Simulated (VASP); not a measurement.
# CsCl (Fm-3m) in VASP: further runs

Runs on CsCl. Level: PBE. Tasks: single point.

All numbers are computed with VASP 6.6.1; they aren't measurements. Logs are shortened: lines on timing, memory, paths and dates and some standing lists are left out, and cuts for length are marked.

## 1. The cell of the first run

The structure is cubic, space group Fm-3m (No. 225). Conventional cell: a = 7.070 Å, b = 7.070 Å, c = 7.070 Å, α = 90.00°, β = 90.00°, γ = 90.00°. Within 4.6 Å of Cs (site symmetry m-3m) lie 6 Cl at 3.53 Å. Cl (site symmetry m-3m) has 6 Cs at 3.53 Å within 4.6 Å.

## 2. Single point, PBE

INCAR

```
PREC = Accurate
ENCUT = 500
EDIFF = 1E-6
ISMEAR = -1
SIGMA = 0.1
LREAL = False
LASPH = True
NELM = 120
ALGO = Normal
ISIF = 2
LWAVE = False
LCHARG = False
GGA = PE
NBANDS = 15
GGA_COMPAT = False
```

KPOINTS

```
Automatic mesh
0
Gamma
  5 5 5
```

POSCAR

```
CsCl
1.0
    0.0000000000      3.5349672158      3.5349672158
    3.5349672158      0.0000000000      3.5349672158
    3.5349672158      3.5349672158      0.0000000000
Cs Cl
1 1
Direct
    0.0000000000      0.0000000000      0.0000000000
    0.5000000000      0.5000000000      0.5000000000
```

Potentials or basis: VASP PAW PBE potentials, release 64 (Cs_sv, Cl).

The run is started by

```
$ cat potpaw_PBE.64/Cs_sv/POTCAR potpaw_PBE.64/Cl/POTCAR > POTCAR
$ mpirun -np 1 vasp_std > vasp.out
```

OUTCAR:

```text
PREC = Accurate
   ENCUT = 500
   EDIFF = 1E-6
   ISMEAR = -1
   LREAL = False
   LASPH = True
   NELM = 120
   ISIF = 2
   GGA = PE

 ion  position               nearest neighbor table
   1  0.000  0.000  0.000-
   2  0.500  0.500  0.500-

  LATTYP: Found a face centered cubic cell.
 ALAT       =     7.0699344316

  Lattice vectors:

 A1 = (   0.0000000000,   3.5349672158,   3.5349672158)
 A2 = (   3.5349672158,   0.0000000000,   3.5349672158)
 A3 = (   3.5349672158,   3.5349672158,   0.0000000000)

Analysis of symmetry for initial positions (statically):
=====================================================================
 Subroutine PRICEL returns:
 Original cell was already a primitive cell.

 Routine SETGRP: Setting up the symmetry group for a
 face centered cubic supercell.

 Subroutine GETGRP returns: Found 48 space group operations
 (whereof 48 operations were pure point group operations)
 out of a pool of 48 trial point group operations.

The static configuration has the point symmetry O_h .

Analysis of symmetry for dynamics (positions and initial velocities):
=====================================================================
 Subroutine PRICEL returns:
 Original cell was already a primitive cell.

 Routine SETGRP: Setting up the symmetry group for a
 face centered cubic supercell.

 Subroutine GETGRP returns: Found 48 space group operations
 (whereof 48 operations were pure point group operations)
 out of a pool of 48 trial point group operations.

The dynamic configuration has the point symmetry O_h .

 Subroutine INISYM returns: Found 48 space group operations
 (whereof 48 operations are pure point group operations),
 and found     1 'primitive' translations

----------------------------------------------------------------------------------------

                                     Primitive cell

  volume of cell :      88.3459

  direct lattice vectors                    reciprocal lattice vectors
     0.000000000  3.534967216  3.534967216    -0.141444027  0.141444027  0.141444027
     3.534967216  0.000000000  3.534967216     0.141444027 -0.141444027  0.141444027
     3.534967216  3.534967216  0.000000000     0.141444027  0.141444027 -0.141444027

  length of vectors
     4.999198579  4.999198579  4.999198579     0.244988242  0.244988242  0.244988242

  position of ions in fractional coordinates (direct lattice)
     0.000000000  0.000000000  0.000000000
     0.500000000  0.500000000  0.500000000

  ion indices of the primitive-cell ions
   primitive index   ion index
                 1           1
                 2           2

----------------------------------------------------------------------------------------

 KPOINTS: Automatic mesh

Automatic generation of k-mesh.
 Grid dimensions read from file:
 generate k-points for:    5    5    5

 Generating k-lattice:

  Cartesian coordinates                     Fractional coordinates (reciprocal lattice)
    -0.028288805  0.028288805  0.028288805     0.200000000  0.000000000  0.000000000
     0.028288805 -0.028288805  0.028288805     0.000000000  0.200000000  0.000000000
     0.028288805  0.028288805 -0.028288805     0.000000000  0.000000000  0.200000000

  Length of vectors
     0.048997648  0.048997648  0.048997648

  Shift w.r.t. Gamma in fractional coordinates (k-lattice)
     0.000000000  0.000000000  0.000000000

 Subroutine IBZKPT returns following result:
 ===========================================

 Found     10 irreducible k-points:

 Following reciprocal coordinates:
            Coordinates               Weight
  0.000000  0.000000  0.000000      1.000000
  0.200000  0.000000  0.000000      8.000000
  0.400000  0.000000  0.000000      8.000000
  0.200000  0.200000  0.000000      6.000000
  0.400000  0.200000  0.000000     24.000000
 -0.400000  0.200000  0.000000     24.000000
 -0.200000  0.200000  0.000000     12.000000
  0.400000  0.400000  0.000000      6.000000
 -0.400000  0.400000  0.000000     12.000000
 -0.400000  0.400000  0.200000     24.000000
   k-points           NKPTS =     10   k-points in BZ     NKDIM =     10   number of bands    NBANDS=     15
   number of dos      NEDOS =    301   number of ions     NIONS =      2
   total plane-waves  NPLWV =  46656
   dimension x,y,z NGX =    36 NGY =   36 NGZ =   36
   dimension x,y,z NGXF=    72 NGYF=   72 NGZF=   72
   ions per type =               1   1
   NGX,Y,Z   is equivalent  to a cutoff of  11.97, 11.97, 11.97 a.u.
   NGXF,Y,Z  is equivalent  to a cutoff of  23.94, 23.94, 23.94 a.u.
 SYSTEM =  unknown system
   PREC   = accura    normal or accurate (medium, high low for compatibility)
   ISTART =      0    job   : 0-new  1-cont  2-samecut
   ICHARG =      2    charge: 1-file 2-atom 10-const
   ISPIN  =      1    spin polarized calculation?
   LNONCOLLINEAR =      F non collinear calculations
   LSORBIT =      F    spin-orbit coupling
   LASPH  =      T    aspherical Exc in radial PAW
   ENCUT  =  500.0 eV  36.75 Ry    6.06 a.u.   9.11  9.11  9.11*2*pi/ulx,y,z
   NELM   =    120;   NELMIN=  2; NELMDL= -5     # of ELM steps
   EDIFF  = 0.1E-05   stopping-criterion for ELM
   LREAL  =      F    real-space projection
   EDIFFG = 0.1E-04   stopping-criterion for IOM
   NSW    =      0    number of steps for IOM
   IBRION =     -1    ionic relax: 0-MD 1-quasi-New 2-CG
   NFREE  =      0    steps in history (QN), initial steepest desc. (CG)
   ISIF   =      2    stress and relaxation
   ISYM   =      2    0-nonsym 1-usesym 2-fastsym
   POTIM  = 0.5000    time-step for ionic-motion
   TEBEG  =    0.0;   TEEND  =   0.0 temperature during run
   PSTRESS=    0.0 pullay stress
   NELECT =      16.0000    total number of electrons
   NUPDOWN=      -1.0000    fix difference up-down
   EMIN   =  10.00;   EMAX   =-10.00  energy-range for DOS
   EFERMI =   0.00;   METHOD = LEGACY
   ISMEAR =    -1;   SIGMA  =   0.10  broadening in eV -4-tet -1-fermi 0-gaus
   EFERMI_NEDOS =   21; number of points for ismear=-14 and -15
   IALGO  =     38    algorithm
   IMIX   =      4    mixing-type and parameters
     AMIX     =   0.40;   BMIX     =  1.00
     AMIX_MAG =   1.60;   BMIX_MAG =  1.00
  volume/ion in A,a.u.               =      44.17       298.09
  Fermi-wavevector in a.u.,A,eV,Ry     =   0.926231  1.750323 11.672497  0.857904
  Thomas-Fermi vector in A             =   2.052171
   LORBIT       =      0    0 simple, 1 ext, 2 COOP (PROOUT), +10 PAW based schemes
   GGA     = PE    functional components
   LHFCALC =     F    Hartree Fock is set to
   AEXX    =    0.0000 exact exchange contribution
   IVDW    =     0    specifies the selected vdW correction
   LEPSILON=     F    determine dielectric tensor
   LRPA    =     F    only Hartree local field effects (RPA)
 non-spin polarized calculation
  energy-cutoff  :      500.00
  volume of cell :       88.35
 maximum number of plane-waves:      2253
   NGX = 19   NGY = 19   NGZ = 19

 number of electron      16.0000001 magnetization

 Free energy of the ion-electron system (eV)
  ---------------------------------------------------
  ext. energy  EPLUGINS =         0.00000000
  ---------------------------------------------------
  free energy    TOTEN  =        -6.63715035 eV

  energy without entropy =       -6.63715035  energy(sigma->0) =       -6.63715035

 E-fermi :   0.7238     XC(G=0):  -7.1029

 val. band max:       -1.6813873637   @ k =   0.4000   0.4000   0.0000
 cond. band min:       3.1639179319   @ k =   0.0000   0.0000   0.0000
 fundamental gap:      4.8453052957
 Fermi energy:         0.7237817039

 k-point     1 :       0.0000    0.0000    0.0000
  band No.  band energies     occupation
      1     -20.6809      2.00000
      2     -13.5349      2.00000
      3      -7.4016      2.00000
      4      -7.4016      2.00000
      5      -7.4016      2.00000
      6      -1.6840      2.00000
      7      -1.6840      2.00000
      8      -1.6840      2.00000
      9       3.1639      0.00000
     10       5.3374      0.00000
     11       5.3374      0.00000
     12       5.3374      0.00000
     13       6.2306      0.00000
     14       6.2306      0.00000
     15       9.0930      0.00000

 k-point     2 :       0.2000    0.0000    0.0000
  band No.  band energies     occupation
      1     -20.6708      2.00000
      2     -13.5522      2.00000
      3      -7.4393      2.00000
      4      -7.4061      2.00000
      5      -7.4061      2.00000
      6      -1.9189      2.00000
      7      -1.8007      2.00000
      8      -1.8007      2.00000
      9       3.9321      0.00000
     10       5.2139      0.00000
     11       5.7534      0.00000
     12       5.7534      0.00000
     13       6.7529      0.00000
     14       6.7529      0.00000
     15      10.2784      0.00000

 k-point     3 :       0.4000    0.0000    0.0000
  band No.  band energies     occupation
      1     -20.6546      2.00000
      2     -13.5803      2.00000
      3      -7.4997      2.00000
      4      -7.4130      2.00000
      5      -7.4130      2.00000
      6      -2.2308      2.00000
      7      -1.9769      2.00000
      8      -1.9769      2.00000
      9       5.0994      0.00000
     10       5.7145      0.00000
     11       6.7109      0.00000
     12       6.7109      0.00000
     13       8.0417      0.00000
     14       8.0417      0.00000
     15       9.6888      0.00000

 k-point     4 :       0.2000    0.2000    0.0000
  band No.  band energies     occupation
      1     -20.6678      2.00000
      2     -13.5503      2.00000
      3      -7.4528      2.00000
      4      -7.4528      2.00000
      5      -7.4226      2.00000
      6      -2.0452      2.00000
      7      -1.6956      2.00000
      8      -1.6956      2.00000
      9       3.9955      0.00000
     10       4.6544      0.00000
     11       6.1945      0.00000
     12       6.1945      0.00000
     13       6.5098      0.00000
     14       7.1804      0.00000
     15      10.6430      0.00000

 k-point     5 :       0.4000    0.2000    0.0000
  band No.  band energies     occupation
      1     -20.6541      2.00000
      2     -13.5624      2.00000
      3      -7.5374      2.00000
      4      -7.4822      2.00000
      5      -7.4736      2.00000
      6      -2.0659      2.00000
      7      -1.8451      2.00000
      8      -1.8021      2.00000
      9       4.6287      0.00000
     10       5.0879      0.00000
     11       6.8293      0.00000
     12       6.9840      0.00000
     13       7.4558      0.00000
     14       7.9053      0.00000
     15       9.3941      0.00000

 k-point     6 :      -0.4000    0.2000    0.0000
  band No.  band energies     occupation
      1     -20.6487      2.00000
      2     -13.5716      2.00000
      3      -7.5848      2.00000
      4      -7.4926      2.00000
      5      -7.4403      2.00000
      6      -2.1395      2.00000
      7      -1.9618      2.00000
      8      -1.8329      2.00000
      9       5.2054      0.00000
     10       5.6430      0.00000
     11       6.7027      0.00000
     12       7.0670      0.00000
     13       8.1383      0.00000
     14       8.3713      0.00000
     15       8.9874      0.00000

 k-point     7 :      -0.2000    0.2000    0.0000
  band No.  band energies     occupation
      1     -20.6590      2.00000
      2     -13.5654      2.00000
      3      -7.5141      2.00000
      4      -7.4564      2.00000
      5      -7.3980      2.00000
      6      -2.1348      2.00000
      7      -1.9634      2.00000
      8      -1.7143      2.00000
      9       4.7382      0.00000
     10       5.0998      0.00000
     11       6.1300      0.00000
     12       6.5370      0.00000
     13       7.4080      0.00000
     14       7.7093      0.00000
     15       9.7353      0.00000

 k-point     8 :       0.4000    0.4000    0.0000
  band No.  band energies     occupation
      1     -20.6479      2.00000
      2     -13.5426      2.00000
      3      -7.7015      2.00000
      4      -7.5356      2.00000
      5      -7.5356      2.00000
      6      -1.8237      2.00000
      7      -1.6814      2.00000
      8      -1.6814      2.00000
      9       3.9520      0.00000
     10       5.2775      0.00000
     11       7.0778      0.00000
     12       7.4168      0.00000
     13       8.0283      0.00000
     14       8.0283      0.00000
     15       8.6679      0.00000

 k-point     9 :      -0.4000    0.4000    0.0000
  band No.  band energies     occupation
      1     -20.6445      2.00000
      2     -13.5482      2.00000
      3      -7.7329      2.00000
      4      -7.5393      2.00000
      5      -7.5160      2.00000
      6      -1.8467      2.00000
      7      -1.7827      2.00000
      8      -1.7089      2.00000
      9       4.3010      0.00000
     10       6.0746      0.00000
     11       6.4559      0.00000
     12       7.6066      0.00000
     13       7.6496      0.00000
     14       7.9763      0.00000
     15       9.4429      0.00000

 k-point    10 :      -0.4000    0.4000    0.2000
  band No.  band energies     occupation
      1     -20.6461      2.00000
      2     -13.5571      2.00000
      3      -7.6371      2.00000
      4      -7.6121      2.00000
      5      -7.4372      2.00000
      6      -2.0300      2.00000
      7      -1.8233      2.00000
      8      -1.7079      2.00000
      9       4.8046      0.00000
     10       5.5571      0.00000
     11       6.3573      0.00000
     12       7.7594      0.00000
     13       7.8828      0.00000
     14       8.0656      0.00000
     15       9.2611      0.00000

------------------------ aborting loop because EDIFF is reached ----------------------------------------

  FORCE on cell =-STRESS in cart. coord.  units (eV):
  Direction    XX          YY          ZZ          XY          YZ          ZX
  --------------------------------------------------------------------------------------
  -------------------------------------------------------------------------------------
  Total        0.0207061      0.0207061      0.0207061      0.0000000     -0.0000000     -0.0000000
  in kB        0.3755112      0.3755112      0.3755112      0.0000000     -0.0000000     -0.0000000
  external PRESSURE =       0.3755112 kB  Pullay stress =       0.0000000 kB

 VOLUME and BASIS-vectors are now :
 -----------------------------------------------------------------------------
  energy-cutoff  :      500.00
  volume of cell :       88.35
      direct lattice vectors                 reciprocal lattice vectors
     0.000000000  3.534967216  3.534967216    -0.141444027  0.141444027  0.141444027
     3.534967216  0.000000000  3.534967216     0.141444027 -0.141444027  0.141444027
     3.534967216  3.534967216  0.000000000     0.141444027  0.141444027 -0.141444027

 POSITION                                       TOTAL-FORCE (eV/Angst)
 -----------------------------------------------------------------------------------
      0.00000      0.00000      0.00000         0.000000     -0.000000      0.000000
      3.53497      3.53497      3.53497        -0.000000      0.000000     -0.000000
 -----------------------------------------------------------------------------------
    total drift:                                0.000000      0.000000      0.000000

  FREE ENERGIE OF THE ION-ELECTRON SYSTEM (eV)
  ---------------------------------------------------
  free  energy   TOTEN  =        -6.6371503467 eV

  energy  without entropy=       -6.6371503466  energy(sigma->0) =       -6.63715035
```

Run time: 11 s. Hardware: 1 thread of Intel Xeon 8259CL, shared host; peak memory 0.2 GiB.

What came out:

* Free energy: -6.6372 eV
* Pressure: 0.0 GPa
* Band gap on the k mesh: 4.85 eV

Caveat: spin-orbit coupling is left out, which moves the levels of the heavy elements.

[end of part 1 of 2]
